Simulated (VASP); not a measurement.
# CsSrCd3As3 (P4/mmm) in VASP: notebook

CsSrCd3As3 is run at these levels: PBE; tasks: single point.

Program: VASP 6.6.1. These are calculated values, not measurements. Logs are shortened: lines on timing, memory, paths and dates and some standing lists are left out, and cuts for length are marked.

## (1) The cell of the first run

It takes space group P4/mmm (No. 123, tetragonal). Conventional cell: a = 6.127 Å, b = 6.127 Å, c = 6.387 Å, α = 90.00°, β = 90.00°, γ = 90.00°. Cs (site symmetry 4/mmm) has 4 As at 3.06 Å and 2 Sr at 3.19 Å within 4.0 Å. Sr (site symmetry 4/mmm) has 4 Cd at 3.06 Å and 2 Cs at 3.19 Å within 4.0 Å. Within 4.0 Å of Cd (site symmetry mmm) lie 2 Sr at 3.06 Å and 2 Cd at 3.06 Å and 2 As at 3.19 Å. Within 4.0 Å of Cd (site symmetry 4/mmm) lie 4 Cd at 3.06 Å and 2 As at 3.19 Å. Within 4.0 Å of As (site symmetry mmm) lie 2 Cs at 3.06 Å and 2 As at 3.06 Å and 2 Cd at 3.19 Å. Within 4.0 Å of As (site symmetry 4/mmm) lie 4 As at 3.06 Å and 2 Cd at 3.19 Å.

The cell was generated, and may not be a known phase.

## (2) Single point, PBE

Input file INCAR:

```
SYSTEM = CsSrCd3As3
ALGO = Normal
EDIFF = 1E-6
ENCUT = 500
GGA = PE
GGA_COMPAT = .False.
ISIF = 2
ISMEAR = 0
LASPH = .True.
LCHARG = .False.
LREAL = .False.
LWAVE = .False.
NBANDS = 45
NELM = 120
PREC = Accurate
SIGMA = 0.2
```

Input file KPOINTS:

```
k-points
0
Gamma
  3 3 3
  0 0 0
```

Input file POSCAR:

```
CsSrCd3As3
1.0
    6.1272063757      0.0000000000      0.0000000000
    0.0000000000      6.1272063757      0.0000000000
    0.0000000000      0.0000000000      6.3871261464
Cs Sr Cd As
1 1 3 3
Direct
    0.0000000000      0.0000000000      0.5000000000
    0.0000000000      0.0000000000      0.0000000000
    0.5000000000      0.0000000000      0.0000000000
    0.0000000000      0.5000000000      0.0000000000
    0.5000000000      0.5000000000      0.0000000000
    0.5000000000      0.0000000000      0.5000000000
    0.0000000000      0.5000000000      0.5000000000
    0.5000000000      0.5000000000      0.5000000000
```

Potentials or basis: VASP PAW PBE potentials, release 64 (Cs_sv, Sr_sv, Cd, As).

Command:

```console
cat potpaw_PBE.64/Cs_sv/POTCAR potpaw_PBE.64/Sr_sv/POTCAR potpaw_PBE.64/Cd/POTCAR potpaw_PBE.64/As/POTCAR > POTCAR
mpirun -np 1 vasp_std > vasp.out
```

OUTCAR:

```text
SYSTEM = CsSrCd3As3
   EDIFF = 1E-6
   ENCUT = 500
   GGA = PE
   ISIF = 2
   ISMEAR = 0
   LASPH = .True.
   LREAL = .False.
   NELM = 120
   PREC = Accurate

 ion  position               nearest neighbor table
   1  0.000  0.000  0.500-   2 3.19   2 3.19
   2  0.000  0.000  0.000-   3 3.06   4 3.06   4 3.06   3 3.06   1 3.19   1 3.19   5 4.33   5 4.33
                             5 4.33   5 4.33
   3  0.500  0.000  0.000-   2 3.06   5 3.06   5 3.06   2 3.06   6 3.19   6 3.19
   4  0.000  0.500  0.000-   2 3.06   5 3.06   2 3.06   5 3.06   7 3.19   7 3.19
   5  0.500  0.500  0.000-   3 3.06   4 3.06   3 3.06   4 3.06   8 3.19   8 3.19   2 4.33   2 4.33
                             2 4.33   2 4.33
   6  0.500  0.000  0.500-   3 3.19   3 3.19
   7  0.000  0.500  0.500-   4 3.19   4 3.19
   8  0.500  0.500  0.500-   5 3.19   5 3.19

  LATTYP: Found a simple tetragonal cell.
 ALAT       =     6.1272063757
 C/A-ratio  =     1.0424206000

  Lattice vectors:

 A1 = (   6.1272063757,   0.0000000000,   0.0000000000)
 A2 = (   0.0000000000,   6.1272063757,   0.0000000000)
 A3 = (   0.0000000000,   0.0000000000,   6.3871261464)

Analysis of symmetry for initial positions (statically):
=====================================================================
 Subroutine PRICEL returns:
 Original cell was already a primitive cell.

 Routine SETGRP: Setting up the symmetry group for a
 simple tetragonal supercell.

 Subroutine GETGRP returns: Found 16 space group operations
 (whereof 16 operations were pure point group operations)
 out of a pool of 16 trial point group operations.

The static configuration has the point symmetry D_4h.

Analysis of symmetry for dynamics (positions and initial velocities):
=====================================================================
 Subroutine PRICEL returns:
 Original cell was already a primitive cell.

 Routine SETGRP: Setting up the symmetry group for a
 simple tetragonal supercell.

 Subroutine GETGRP returns: Found 16 space group operations
 (whereof 16 operations were pure point group operations)
 out of a pool of 16 trial point group operations.

The dynamic configuration has the point symmetry D_4h.

 Subroutine INISYM returns: Found 16 space group operations
 (whereof 16 operations are pure point group operations),
 and found     1 'primitive' translations

----------------------------------------------------------------------------------------

                                     Primitive cell

  volume of cell :     239.7897

  direct lattice vectors                    reciprocal lattice vectors
     6.127206376  0.000000000  0.000000000     0.163206515  0.000000000  0.000000000
     0.000000000  6.127206376  0.000000000     0.000000000  0.163206515  0.000000000
     0.000000000  0.000000000  6.387126146     0.000000000  0.000000000  0.156564937

  length of vectors
     6.127206376  6.127206376  6.387126146     0.163206515  0.163206515  0.156564937

  position of ions in fractional coordinates (direct lattice)
     0.000000000  0.000000000  0.500000000
     0.000000000  0.000000000  0.000000000
     0.500000000  0.000000000  0.000000000
     0.000000000  0.500000000  0.000000000
     0.500000000  0.500000000  0.000000000
     0.500000000  0.000000000  0.500000000
     0.000000000  0.500000000  0.500000000
     0.500000000  0.500000000  0.500000000

  ion indices of the primitive-cell ions
   primitive index   ion index
                 1           1
                 2           2
                 3           3
                 4           4
                 5           5
                 6           6
                 7           7
                 8           8

----------------------------------------------------------------------------------------

 KPOINTS: k-points

Automatic generation of k-mesh.
 Grid dimensions read from file:
 generate k-points for:    3    3    3

 Generating k-lattice:

  Cartesian coordinates                     Fractional coordinates (reciprocal lattice)
     0.054402172  0.000000000  0.000000000     0.333333333  0.000000000  0.000000000
     0.000000000  0.054402172  0.000000000     0.000000000  0.333333333  0.000000000
     0.000000000  0.000000000  0.052188312     0.000000000  0.000000000  0.333333333

  Length of vectors
     0.054402172  0.054402172  0.052188312

  Shift w.r.t. Gamma in fractional coordinates (k-lattice)
     0.000000000  0.000000000  0.000000000

 Subroutine IBZKPT returns following result:
 ===========================================

 Found      6 irreducible k-points:

 Following reciprocal coordinates:
            Coordinates               Weight
  0.000000  0.000000  0.000000      1.000000
  0.333333  0.000000  0.000000      4.000000
  0.333333  0.333333  0.000000      4.000000
  0.000000  0.000000  0.333333      2.000000
  0.333333  0.000000  0.333333      8.000000
  0.333333  0.333333  0.333333      8.000000
   k-points           NKPTS =      6   k-points in BZ     NKDIM =      6   number of bands    NBANDS=     45
   number of dos      NEDOS =    301   number of ions     NIONS =      8
   total plane-waves  NPLWV = 110592
   dimension x,y,z NGX =    48 NGY =   48 NGZ =   48
   dimension x,y,z NGXF=    96 NGYF=   96 NGZF=   96
   ions per type =               1   1   3   3
   NGX,Y,Z   is equivalent  to a cutoff of  13.02, 13.02, 12.49 a.u.
   NGXF,Y,Z  is equivalent  to a cutoff of  26.05, 26.05, 24.99 a.u.
 SYSTEM =  CsSrCd3As3
   PREC   = accura    normal or accurate (medium, high low for compatibility)
   ISTART =      0    job   : 0-new  1-cont  2-samecut
   ICHARG =      2    charge: 1-file 2-atom 10-const
   ISPIN  =      1    spin polarized calculation?
   LNONCOLLINEAR =      F non collinear calculations
   LSORBIT =      F    spin-orbit coupling
   LASPH  =      T    aspherical Exc in radial PAW
   ENCUT  =  500.0 eV  36.75 Ry    6.06 a.u.  11.17 11.17 11.65*2*pi/ulx,y,z
   NELM   =    120;   NELMIN=  2; NELMDL= -5     # of ELM steps
   EDIFF  = 0.1E-05   stopping-criterion for ELM
   LREAL  =      F    real-space projection
   EDIFFG = 0.1E-04   stopping-criterion for IOM
   NSW    =      0    number of steps for IOM
   IBRION =     -1    ionic relax: 0-MD 1-quasi-New 2-CG
   NFREE  =      0    steps in history (QN), initial steepest desc. (CG)
   ISIF   =      2    stress and relaxation
   ISYM   =      2    0-nonsym 1-usesym 2-fastsym
   POTIM  = 0.5000    time-step for ionic-motion
   TEBEG  =    0.0;   TEEND  =   0.0 temperature during run
   PSTRESS=    0.0 pullay stress
   NELECT =      70.0000    total number of electrons
   NUPDOWN=      -1.0000    fix difference up-down
   EMIN   =  10.00;   EMAX   =-10.00  energy-range for DOS
   EFERMI =   0.00;   METHOD = LEGACY
   ISMEAR =     0;   SIGMA  =   0.20  broadening in eV -4-tet -1-fermi 0-gaus
   EFERMI_NEDOS =   21; number of points for ismear=-14 and -15
   IALGO  =     38    algorithm
   IMIX   =      4    mixing-type and parameters
     AMIX     =   0.40;   BMIX     =  1.00
     AMIX_MAG =   1.60;   BMIX_MAG =  1.00
  volume/ion in A,a.u.               =      29.97       202.27
  Fermi-wavevector in a.u.,A,eV,Ry     =   1.086002  2.052246 16.046719  1.179401
  Thomas-Fermi vector in A             =   2.222129
   LORBIT       =      0    0 simple, 1 ext, 2 COOP (PROOUT), +10 PAW based schemes
   GGA     = PE    functional components
   LHFCALC =     F    Hartree Fock is set to
   AEXX    =    0.0000 exact exchange contribution
   IVDW    =     0    specifies the selected vdW correction
   LEPSILON=     F    determine dielectric tensor
   LRPA    =     F    only Hartree local field effects (RPA)
 non-spin polarized calculation
 Gauss-broadening in eV      SIGMA  =   0.20
  energy-cutoff  :      500.00
  volume of cell :      239.79
 maximum number of plane-waves:      6106
 NGX is ok and might be reduce to    48

 number of electron      69.9999993 magnetization

 Free energy of the ion-electron system (eV)
  ---------------------------------------------------
  ext. energy  EPLUGINS =         0.00000000
  ---------------------------------------------------
  free energy    TOTEN  =       -15.15009705 eV

  energy without entropy =      -15.00861824  energy(sigma->0) =      -15.07935765

 E-fermi :   2.4558     XC(G=0):  -9.1942

 val. band max:        2.3832198536   @ k =   0.3333   0.3333   0.3333
 cond. band min:       2.4824596956   @ k =   0.3333   0.0000   0.3333
 fundamental gap:      0.0992398420
 Fermi energy:         2.4558377658

 k-point     1 :       0.0000    0.0000    0.0000
  band No.  band energies     occupation
      1     -34.4248      2.00000
      2     -20.1809      2.00000
      3     -16.7419      2.00000
      4     -16.4030      2.00000
      5     -16.4030      2.00000
      6      -8.7461      2.00000
[... 37 lines left out ...]
     44       6.2088      0.00000
     45       6.2193      0.00000

 k-point     2 :       0.3333    0.0000    0.0000
  band No.  band energies     occupation
      1     -34.4245      2.00000
      2     -20.1785      2.00000
      3     -16.7423      2.00000
      4     -16.4215      2.00000
      5     -16.4035      2.00000
      6      -8.9504      2.00000
[... 37 lines left out ...]
     44       6.0608      0.00000
     45       6.4278      0.00000

 k-point     3 :       0.3333    0.3333    0.0000
  band No.  band energies     occupation
      1     -34.4242      2.00000
      2     -20.1760      2.00000
      3     -16.7428      2.00000
      4     -16.4219      2.00000
      5     -16.4219      2.00000
      6      -8.8052      2.00000
[... 37 lines left out ...]
     44       5.0619      0.00000
     45       6.4067      0.00000

 k-point     4 :       0.0000    0.0000    0.3333
  band No.  band energies     occupation
      1     -34.4246      2.00000
      2     -20.2211      2.00000
      3     -16.6337      2.00000
      4     -16.4024      2.00000
      5     -16.4024      2.00000
      6      -8.6897      2.00000
[... 37 lines left out ...]
     44       5.5976      0.00000
     45       5.5976      0.00000

 k-point     5 :       0.3333    0.0000    0.3333
  band No.  band energies     occupation
      1     -34.4243      2.00000
      2     -20.2187      2.00000
      3     -16.6342      2.00000
      4     -16.4208      2.00000
      5     -16.4029      2.00000
      6      -8.9157      2.00000
[... 37 lines left out ...]
     44       6.0563      0.00000
     45       6.1093      0.00000

 k-point     6 :       0.3333    0.3333    0.3333
  band No.  band energies     occupation
      1     -34.4240      2.00000
      2     -20.2163      2.00000
      3     -16.6346      2.00000
      4     -16.4213      2.00000
      5     -16.4212      2.00000
      6      -8.7733      2.00000
[... 37 lines left out ...]
     44       5.1577      0.00000
     45       6.0737      0.00000

------------------------ aborting loop because EDIFF is reached ----------------------------------------

  FORCE on cell =-STRESS in cart. coord.  units (eV):
  Direction    XX          YY          ZZ          XY          YZ          ZX
  --------------------------------------------------------------------------------------
  -------------------------------------------------------------------------------------
  Total        1.0090897      1.0090897     -0.2188828      0.0000000      0.0000000     -0.0000000
  in kB        6.7423273      6.7423273     -1.4624856      0.0000000      0.0000000     -0.0000000
  external PRESSURE =       4.0073897 kB  Pullay stress =       0.0000000 kB

 VOLUME and BASIS-vectors are now :
 -----------------------------------------------------------------------------
  energy-cutoff  :      500.00
  volume of cell :      239.79
      direct lattice vectors                 reciprocal lattice vectors
     6.127206376  0.000000000  0.000000000     0.163206515  0.000000000  0.000000000
     0.000000000  6.127206376  0.000000000     0.000000000  0.163206515  0.000000000
     0.000000000  0.000000000  6.387126146     0.000000000  0.000000000  0.156564937

 POSITION                                       TOTAL-FORCE (eV/Angst)
 -----------------------------------------------------------------------------------
      0.00000      0.00000      3.19356         0.000000      0.000000      0.000000
      0.00000      0.00000      0.00000         0.000000      0.000000      0.000000
      3.06360      0.00000      0.00000         0.000000      0.000000      0.000000
      0.00000      3.06360      0.00000         0.000000      0.000000      0.000000
      3.06360      3.06360      0.00000         0.000000      0.000000      0.000000
      3.06360      0.00000      3.19356         0.000000      0.000000      0.000000
      0.00000      3.06360      3.19356         0.000000      0.000000      0.000000
      3.06360      3.06360      3.19356         0.000000      0.000000      0.000000
 -----------------------------------------------------------------------------------
    total drift:                                0.000000      0.000000      0.000000

  FREE ENERGIE OF THE ION-ELECTRON SYSTEM (eV)
  ---------------------------------------------------
  free  energy   TOTEN  =       -15.1500970549 eV

  energy  without entropy=      -15.0086182418  energy(sigma->0) =      -15.07935765
```

Wall time 2 min (1 thread of Intel Xeon 8481C, shared host); peak memory 0.35 GiB.

What came out:

```
Free energy            : -15.1501 eV
Pressure               : 0.4 GPa
Band gap on the k mesh : zero (bands 35 and 36 overlap by 1.57 eV)
```

Caveat: spin-orbit coupling is left out, which moves the levels of the heavy elements.

## (3) Single point, PBE

This run uses another cell than the first one, of 31.40 Å³/atom.

Input file INCAR:

```
PREC = Accurate ; ENCUT = 500
EDIFF = 1E-6 ; ISMEAR = 0
SIGMA = 0.2 ; LREAL = False
LASPH = True ; NELM = 120
ALGO = Normal ; ISIF = 2
LWAVE = False ; LCHARG = False
GGA = PE ; NBANDS = 45
GGA_COMPAT = False
```

Input file KPOINTS:

```
Automatic mesh
0
Gamma
  3 3 2
```

Input file POSCAR:

```
CsSrCd3As3
1.0
    4.4742637534      0.0000000000      0.0000000000
    0.0000000000      4.4742637534      0.0000000000
    0.0000000000      0.0000000000     12.5500091274
Cs Sr Cd As
1 1 3 3
Direct
    0.5000000000      0.5000000000      0.5000000000
    0.0000000000      0.0000000000      0.0000000000
    0.0000000000      0.0000000000      0.5000000000
    0.0000000000      0.0000000000      0.2718905313
    0.0000000000      0.0000000000      0.7281094687
    0.5000000000      0.5000000000      0.7980420704
    0.5000000000      0.5000000000      0.2019579296
    0.5000000000      0.5000000000      0.0000000000
```

Potentials or basis: VASP PAW PBE potentials, release 64 (Cs_sv, Sr_sv, Cd, As).

Command:

```console
cat potpaw_PBE.64/Cs_sv/POTCAR potpaw_PBE.64/Sr_sv/POTCAR potpaw_PBE.64/Cd/POTCAR potpaw_PBE.64/As/POTCAR > POTCAR
mpirun -np 1 vasp_std > vasp.out
```

It took 77 s on 1 thread of Intel Xeon 8481C, shared host; peak memory 0.38 GiB.

Results (log left out):

- Free energy: -18.4140 eV
- Pressure: 0.1 GPa
- Largest force: 0.037 eV/Å
- Band gap on the k mesh: zero (bands 35 and 36 overlap by 0.45 eV)

Forces on the atoms (eV/Å):
```
Cs   0.000  0.000  0.000
Sr   0.000  0.000  0.000
Cd   0.000  0.000  0.000
Cd   0.000  0.000 -0.037
Cd   0.000  0.000  0.037
As   0.000  0.000 -0.014
As   0.000  0.000  0.014
As   0.000  0.000  0.000
```

Levels at points of the mesh, in eV from the Fermi level:
```tsv
k point	band 33	band 34	band 35	band 36	band 37	band 38
(0.00, 0.00, 0.00)	-0.90	-0.90	-0.41	0.55	0.55	0.98
(0.00, 0.00, 0.50)	-0.88	-0.77	-0.30	0.52	0.52	1.01
```

Caveat: the k points lie up to 0.47 Å⁻¹ apart; semilocal functionals underestimate gaps, and a narrow one can read as zero; spin-orbit coupling is left out, which moves the levels of the heavy elements.

The gap in the log of VASP goes by the Fermi energy; the results here count the filled bands.